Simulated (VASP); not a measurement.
# Si3N4 (P6_3/m) in VASP: single point with r2SCAN

Aim: the single point of Si3N4 with r2SCAN.

All numbers are computed with VASP 6.6.1; they aren't measurements. Logs are shortened: lines on timing, memory, paths and dates and some standing lists are left out, and cuts for length are marked.

### 1 The cell of the first run

It takes space group P6_3/m (No. 176, hexagonal). Conventional cell: a = 7.663 Å, b = 7.663 Å, c = 2.926 Å, α = 90.00°, β = 90.00°, γ = 120.00°. Within 2.3 Å of Si (site symmetry m) lie 4 N at 1.74 to 1.75 Å. N (site symmetry -6) has 3 Si at 1.74 Å within 2.3 Å. Within 2.3 Å of N (site symmetry m) lie 3 Si at 1.75 Å.

### 2 Single point, r2SCAN

POSCAR reads:

```
Si3N4
1.0
    7.6633883346      0.0000000000      0.0000000000
   -3.8316941673      6.6366889768      0.0000000000
    0.0000000000      0.0000000000      8.7784169932
Si N
18 24
Direct
    0.2310993364      0.8249884716      0.2500000000
    0.4061108648      0.2310993364      0.0833333333
    0.8249884716      0.5938891352      0.0833333333
    0.1750115284      0.4061108648      0.2500000000
    0.5938891352      0.7689006636      0.2500000000
    0.7689006636      0.1750115284      0.0833333333
    0.2310993364      0.8249884716      0.5833333333
    0.4061108648      0.2310993364      0.4166666667
    0.8249884716      0.5938891352      0.4166666667
    0.1750115284      0.4061108648      0.5833333333
    0.5938891352      0.7689006636      0.5833333333
    0.7689006636      0.1750115284      0.4166666667
    0.2310993364      0.8249884716      0.9166666667
    0.4061108648      0.2310993364      0.7500000000
    0.8249884716      0.5938891352      0.7500000000
    0.1750115284      0.4061108648      0.9166666667
    0.5938891352      0.7689006636      0.9166666667
    0.7689006636      0.1750115284      0.7500000000
    0.3333333333      0.6666666667      0.2500000000
    0.6666666667      0.3333333333      0.0833333333
    0.9691753813      0.6699950340      0.2500000000
    0.2991803472      0.9691753813      0.0833333333
    0.6699950340      0.7008196528      0.0833333333
    0.3300049660      0.2991803472      0.2500000000
    0.0308246187      0.3300049660      0.0833333333
    0.7008196528      0.0308246187      0.2500000000
    0.3333333333      0.6666666667      0.5833333333
    0.6666666667      0.3333333333      0.4166666667
    0.9691753813      0.6699950340      0.5833333333
    0.2991803472      0.9691753813      0.4166666667
    0.6699950340      0.7008196528      0.4166666667
    0.3300049660      0.2991803472      0.5833333333
    0.0308246187      0.3300049660      0.4166666667
    0.7008196528      0.0308246187      0.5833333333
    0.3333333333      0.6666666667      0.9166666667
    0.6666666667      0.3333333333      0.7500000000
    0.9691753813      0.6699950340      0.9166666667
    0.2991803472      0.9691753813      0.7500000000
    0.6699950340      0.7008196528      0.7500000000
    0.3300049660      0.2991803472      0.9166666667
    0.0308246187      0.3300049660      0.7500000000
    0.7008196528      0.0308246187      0.9166666667
```

INCAR.step1 reads:

```
SYSTEM = Si3N4
  PREC = Accurate
  ENCUT = 520
  ISMEAR = 0
  SIGMA = 0.01
  LREAL = Auto
  LASPH = .TRUE.
  NELM = 100
  NBANDS = 123
  GGA = PE
  ALGO = Normal
  EDIFF = 1E-4
  LWAVE = .TRUE.
  LCHARG = .FALSE.
```

INCAR.step2 reads:

```
SYSTEM = Si3N4
  PREC = Accurate
  ENCUT = 520
  EDIFF = 1E-6
  ISMEAR = 0
  SIGMA = 0.01
  LREAL = Auto
  LASPH = .TRUE.
  NELM = 100
  ALGO = Normal
  ISIF = 2
  LWAVE = .FALSE.
  LCHARG = .TRUE.
  METAGGA = R2SCAN
  LMIXTAU = .TRUE.
  LELF = .TRUE.
  LVHAR = .TRUE.
  NBANDS = 123
  ISTART = 1
```

KPOINTS reads:

```
Automatic mesh
0
Gamma
  1 1 1
  0.25 0.25 0.25
```

Potentials or basis: VASP PAW PBE potentials, release 64 (Si, N).

On the command line:

```bash
$ cat potpaw_PBE.64/Si/POTCAR potpaw_PBE.64/N/POTCAR > POTCAR
$ cp INCAR.step1 INCAR
$ mpirun -np 1 vasp_std > vasp.out
$ cp INCAR.step2 INCAR
$ mpirun -np 1 vasp_std > vasp.out
```

OUTCAR:

```text
SYSTEM = Si3N4
   PREC = Accurate
   ENCUT = 520
   EDIFF = 1E-6
   ISMEAR = 0
   LREAL = Auto
   LASPH = .TRUE.
   NELM = 100
   ISIF = 2
   METAGGA = R2SCAN
   ISTART = 1

 ion  position               nearest neighbor table
   1  0.231  0.825  0.250-  19 1.74  21 1.75  22 1.75  30 1.75   7 2.93  13 2.93   4 3.02   5 3.02
                             8 3.07   2 3.07   9 3.07   3 3.07
   2  0.406  0.231  0.083-  20 1.74  22 1.75  40 1.75  24 1.75  14 2.93   8 2.93   3 3.02   6 3.02
                            13 3.07  16 3.07   1 3.07   4 3.07
   3  0.825  0.594  0.083-  20 1.74  23 1.75  37 1.75  21 1.75  15 2.93   9 2.93   6 3.02   2 3.02
                            13 3.07  17 3.07   1 3.07   5 3.07
   4  0.175  0.406  0.250-  19 1.74  24 1.75  25 1.75  33 1.75  10 2.93  16 2.93   1 3.02   5 3.02
                            12 3.07   6 3.07   8 3.07   2 3.07
   5  0.594  0.769  0.250-  19 1.74  26 1.75  23 1.75  31 1.75  11 2.93  17 2.93   4 3.02   1 3.02
                            12 3.07   6 3.07   9 3.07   3 3.07
   6  0.769  0.175  0.083-  20 1.74  25 1.75  42 1.75  26 1.75  18 2.93  12 2.93   3 3.02   2 3.02
                            17 3.07  16 3.07   5 3.07   4 3.07
   7  0.231  0.825  0.583-  27 1.74  29 1.75  30 1.75  38 1.75   1 2.93  13 2.93  10 3.02  11 3.02
                             8 3.07   9 3.07  14 3.07  15 3.07
   8  0.406  0.231  0.417-  28 1.74  30 1.75  32 1.75  24 1.75  14 2.93   2 2.93   9 3.02  12 3.02
                             7 3.07  10 3.07   1 3.07   4 3.07
   9  0.825  0.594  0.417-  28 1.74  31 1.75  29 1.75  21 1.75  15 2.93   3 2.93  12 3.02   8 3.02
[... 50 lines left out ...]
 A1 = (   7.6633883346,   0.0000000000,   0.0000000000)
 A2 = (  -3.8316941673,   6.6366889768,   0.0000000000)
 A3 = (   0.0000000000,   0.0000000000,   8.7784169932)

Analysis of symmetry for initial positions (statically):
=====================================================================
 Subroutine PRICEL returns following result:

  LATTYP: Found a hexagonal cell.
 ALAT       =     7.6633883346
 C/A-ratio  =     0.3818335794

  Lattice vectors:

 A1 = (   7.6633883346,   0.0000000000,   0.0000000000)
 A2 = (  -3.8316941673,   6.6366889768,   0.0000000000)
 A3 = (   0.0000000000,   0.0000000000,   2.9261389983)

   3 primitive cells build up your supercell.

 Routine SETGRP: Setting up the symmetry group for a
 hexagonal supercell.

 Subroutine GETGRP returns: Found 12 space group operations
 (whereof  6 operations were pure point group operations)
 out of a pool of 24 trial point group operations.

The static configuration has the point symmetry S_6 .
 The point group associated with its full space group is C_6h.

Analysis of symmetry for dynamics (positions and initial velocities):
=====================================================================
 Subroutine PRICEL returns following result:

  LATTYP: Found a hexagonal cell.
 ALAT       =     7.6633883346
 C/A-ratio  =     0.3818335794

  Lattice vectors:

 A1 = (   7.6633883346,   0.0000000000,   0.0000000000)
 A2 = (  -3.8316941673,   6.6366889768,   0.0000000000)
 A3 = (   0.0000000000,   0.0000000000,   2.9261389983)

   3 primitive cells build up your supercell.

 Routine SETGRP: Setting up the symmetry group for a
 hexagonal supercell.

 Subroutine GETGRP returns: Found 12 space group operations
 (whereof  6 operations were pure point group operations)
 out of a pool of 24 trial point group operations.

The dynamic configuration has the point symmetry S_6 .
 The point group associated with its full space group is C_6h.

 Subroutine INISYM returns: Found 12 space group operations
 (whereof  6 operations are pure point group operations),
 and found     3 'primitive' translations

----------------------------------------------------------------------------------------

                                     Primitive cell

  volume of cell :     148.8220

  direct lattice vectors                    reciprocal lattice vectors
     7.663388335  0.000000000  0.000000000     0.130490581  0.075338772  0.000000000
    -3.831694167  6.636688977  0.000000000     0.000000000  0.150677545  0.000000000
     0.000000000  0.000000000  2.926138998     0.000000000  0.000000000  0.341747265

  length of vectors
     7.663388335  7.663388335  2.926138998     0.150677545  0.150677545  0.341747265

  position of ions in fractional coordinates (direct lattice)
     0.231099336  0.824988472  0.750000000
     0.406110865  0.231099336  0.250000000
     0.824988472  0.593889135  0.250000000
     0.175011528  0.406110865  0.750000000
     0.593889135  0.768900664  0.750000000
     0.768900664  0.175011528  0.250000000
     0.333333333  0.666666667  0.750000000
     0.666666667  0.333333333  0.250000000
     0.969175381  0.669995034  0.750000000
     0.299180347  0.969175381  0.250000000
     0.669995034  0.700819653  0.250000000
     0.330004966  0.299180347  0.750000000
     0.030824619  0.330004966  0.250000000
     0.700819653  0.030824619  0.750000000

  ion indices of the primitive-cell ions
   primitive index   ion index
                 1           1
                 2           2
                 3           3
                 4           4
                 5           5
                 6           6
                 7          19
                 8          20
                 9          21
                10          22
                11          23
                12          24
                13          25
                14          26

----------------------------------------------------------------------------------------

 KPOINTS: Automatic mesh

Automatic generation of k-mesh.
 Grid dimensions read from file:
 generate k-points for:    1    1    1

 Generating k-lattice:

  Cartesian coordinates                     Fractional coordinates (reciprocal lattice)
     0.130490581  0.075338772  0.000000000     1.000000000 -0.000000000  0.000000000
     0.000000000  0.150677545  0.000000000     0.000000000  1.000000000  0.000000000
     0.000000000  0.000000000  0.113915755     0.000000000  0.000000000  1.000000000

  Length of vectors
     0.150677545  0.150677545  0.113915755

  Shift w.r.t. Gamma in fractional coordinates (k-lattice)
     0.250000000  0.250000000  0.250000000

 Subroutine IBZKPT returns following result:
 ===========================================

 Found      1 irreducible k-points:

 Following reciprocal coordinates:
            Coordinates               Weight
  0.250000  0.250000  0.250000     12.000000
   k-points           NKPTS =      1   k-points in BZ     NKDIM =      1   number of bands    NBANDS=    123
   number of dos      NEDOS =    301   number of ions     NIONS =     42
   total plane-waves  NPLWV = 252000
   dimension x,y,z NGX =    60 NGY =   60 NGZ =   70
   dimension x,y,z NGXF=   120 NGYF=  120 NGZF=  140
   ions per type =              18  24
   NGX,Y,Z   is equivalent  to a cutoff of  13.02, 13.02, 13.26 a.u.
   NGXF,Y,Z  is equivalent  to a cutoff of  26.03, 26.03, 26.51 a.u.
 SYSTEM =  Si3N4
   PREC   = accura    normal or accurate (medium, high low for compatibility)
   ISTART =      1    job   : 0-new  1-cont  2-samecut
   ICHARG =      0    charge: 1-file 2-atom 10-const
   ISPIN  =      1    spin polarized calculation?
   LNONCOLLINEAR =      F non collinear calculations
   LSORBIT =      F    spin-orbit coupling
   LASPH  =      T    aspherical Exc in radial PAW
   ENCUT  =  520.0 eV  38.22 Ry    6.18 a.u.  14.25 14.25 16.32*2*pi/ulx,y,z
   NELM   =    100;   NELMIN=  2; NELMDL=  0     # of ELM steps
   EDIFF  = 0.1E-05   stopping-criterion for ELM
   LREAL  =      T    real-space projection
   EDIFFG = 0.1E-04   stopping-criterion for IOM
   NSW    =      0    number of steps for IOM
   IBRION =     -1    ionic relax: 0-MD 1-quasi-New 2-CG
   NFREE  =      0    steps in history (QN), initial steepest desc. (CG)
   ISIF   =      2    stress and relaxation
   ISYM   =      2    0-nonsym 1-usesym 2-fastsym
   POTIM  = 0.5000    time-step for ionic-motion
   TEBEG  =    0.0;   TEEND  =   0.0 temperature during run
   PSTRESS=    0.0 pullay stress
   NELECT =     192.0000    total number of electrons
   NUPDOWN=      -1.0000    fix difference up-down
   EMIN   =  10.00;   EMAX   =-10.00  energy-range for DOS
   EFERMI =   0.00;   METHOD = LEGACY
   ISMEAR =     0;   SIGMA  =   0.01  broadening in eV -4-tet -1-fermi 0-gaus
   EFERMI_NEDOS =   21; number of points for ismear=-14 and -15
   IALGO  =     38    algorithm
   IMIX   =      4    mixing-type and parameters
     AMIX     =   0.40;   BMIX     =  1.00
     AMIX_MAG =   1.60;   BMIX_MAG =  1.00
  volume/ion in A,a.u.               =      10.63        71.74
  Fermi-wavevector in a.u.,A,eV,Ry     =   1.235698  2.335131 20.775416  1.526950
  Thomas-Fermi vector in A             =   2.370337
   LORBIT       =      0    0 simple, 1 ext, 2 COOP (PROOUT), +10 PAW based schemes
   METAGGA = R2SCAN    functional components
   LHFCALC =     F    Hartree Fock is set to
   AEXX    =    0.0000 exact exchange contribution
   IVDW    =     0    specifies the selected vdW correction
   LEPSILON=     F    determine dielectric tensor
   LRPA    =     F    only Hartree local field effects (RPA)
 non-spin polarized calculation
 Gauss-broadening in eV      SIGMA  =   0.01
  energy-cutoff  :      520.00
  volume of cell :      446.47
 maximum number of plane-waves:     12026
 NGX is ok and might be reduce to    56

 number of electron     191.9999995 magnetization

 Free energy of the ion-electron system (eV)
  ---------------------------------------------------
  ext. energy  EPLUGINS =         0.00000000
  ---------------------------------------------------
  free energy    TOTEN  =      -432.55093786 eV

  energy without entropy =     -432.55093786  energy(sigma->0) =     -432.55093786

 E-fermi :   5.9769     XC(G=0): -11.2731

 val. band max:        5.8963366160   @ k =   0.2500   0.2500   0.2500
 cond. band min:      11.7078684071   @ k =   0.2500   0.2500   0.2500
 fundamental gap:      5.8115317912
 Fermi energy:         5.9768911258

 k-point     1 :       0.2500    0.2500    0.2500
  band No.  band energies     occupation
      1     -12.1799      2.00000
      2     -11.7148      2.00000
      3     -11.6341      2.00000
      4     -11.5674      2.00000
      5     -11.1406      2.00000
      6     -11.0306      2.00000
[... 100 lines left out ...]
    107      12.7540      0.00000
    108      12.8250      0.00000
 [bands above 108 left out]

------------------------ aborting loop because EDIFF is reached ----------------------------------------

  FORCE on cell =-STRESS in cart. coord.  units (eV):
  Direction    XX          YY          ZZ          XY          YZ          ZX
  --------------------------------------------------------------------------------------
  -------------------------------------------------------------------------------------
  Total      -14.7960049    -14.7960049    -17.7200050      0.0000024      0.0000000      0.0000000
  in kB      -53.0965792    -53.0965792    -63.5895742      0.0000086      0.0000000      0.0000000
  external PRESSURE =     -56.5942442 kB  Pullay stress =       0.0000000 kB

 VOLUME and BASIS-vectors are now :
 -----------------------------------------------------------------------------
  energy-cutoff  :      520.00
  volume of cell :      446.47
      direct lattice vectors                 reciprocal lattice vectors
     7.663388335  0.000000000  0.000000000     0.130490581  0.075338772  0.000000000
    -3.831694167  6.636688977  0.000000000     0.000000000  0.150677545  0.000000000
     0.000000000  0.000000000  8.778416993     0.000000000  0.000000000  0.113915755

 POSITION                                       TOTAL-FORCE (eV/Angst)
 -----------------------------------------------------------------------------------
     -1.39010      5.47519      2.19460        -0.003034     -0.027857      0.000000
      2.22668      1.53373      0.73153         0.022608     -0.016556     -0.000000
      4.04661      3.94146      0.73153        -0.025641     -0.011301      0.000000
     -0.21491      2.69523      2.19460         0.025641      0.011301      0.000000
      1.60501      5.10295      2.19460        -0.022608      0.016556     -0.000000
      5.22179      1.16150      0.73153         0.003034      0.027857      0.000000
[... 34 lines left out ...]
     -1.02826      2.19014      6.58381         0.013957      0.024442      0.000000
      5.25254      0.20457      8.04688        -0.014188      0.024308      0.000000
 -----------------------------------------------------------------------------------
    total drift:                                0.000000      0.000000      0.000000

  FREE ENERGIE OF THE ION-ELECTRON SYSTEM (eV)
  ---------------------------------------------------
  free  energy   TOTEN  =      -432.5509378641 eV

  energy  without entropy=     -432.5509378641  energy(sigma->0) =     -432.55093786
```

Run time: 4.5 min. Hardware: 1 thread of Intel Xeon 6975P-C (Granite Rapids), shared host; peak memory 0.6 GiB.

Results:

```
Free energy            : -432.5509 eV
Pressure               : -5.7 GPa
Largest force          : 0.028 eV/Å
Band gap on the k mesh : 5.81 eV
```

Forces on the atoms (eV/Å):
```
Si  -0.003 -0.028  0.000
Si   0.023 -0.017  0.000
Si  -0.026 -0.011  0.000
Si   0.026  0.011  0.000
Si  -0.023  0.017  0.000
Si   0.003  0.028  0.000
Si  -0.003 -0.028  0.000
Si   0.023 -0.017  0.000
Si  -0.026 -0.011  0.000
Si   0.026  0.011  0.000
Si  -0.023  0.017  0.000
Si   0.003  0.028  0.000
Si  -0.003 -0.028  0.000
Si   0.023 -0.017  0.000
Si  -0.026 -0.011  0.000
Si   0.026  0.011  0.000
Si  -0.023  0.017  0.000
Si   0.003  0.028  0.000
N    0.000  0.000  0.000
N    0.000  0.000  0.000
N   -0.014 -0.024  0.000
N    0.014 -0.024  0.000
N   -0.028  0.000  0.000
N    0.028  0.000  0.000
N    0.014  0.024  0.000
N   -0.014  0.024  0.000
N    0.000  0.000  0.000
N    0.000  0.000  0.000
N   -0.014 -0.024  0.000
N    0.014 -0.024  0.000
N   -0.028  0.000  0.000
N    0.028  0.000  0.000
N    0.014  0.024  0.000
N   -0.014  0.024  0.000
N    0.000  0.000  0.000
N    0.000  0.000  0.000
N   -0.014 -0.024  0.000
N    0.014 -0.024  0.000
N   -0.028  0.000  0.000
N    0.028  0.000  0.000
N    0.014  0.024  0.000
N   -0.014  0.024  0.000
```

Levels at points of the mesh, in eV from the valence-band top:
```tsv
k point	band 94	band 95	band 96	band 97	band 98	band 99
(0.25, 0.25, 0.25)	-0.21	-0.13	0.00	5.81	5.98	6.08
```

Caveat: the k points lie up to 0.95 Å⁻¹ apart; the PAW data sets were made with another functional, which shifts forces and pressure a little; a shifted mesh leaves out Γ, where band edges can lie. A k mesh can miss the band edges.
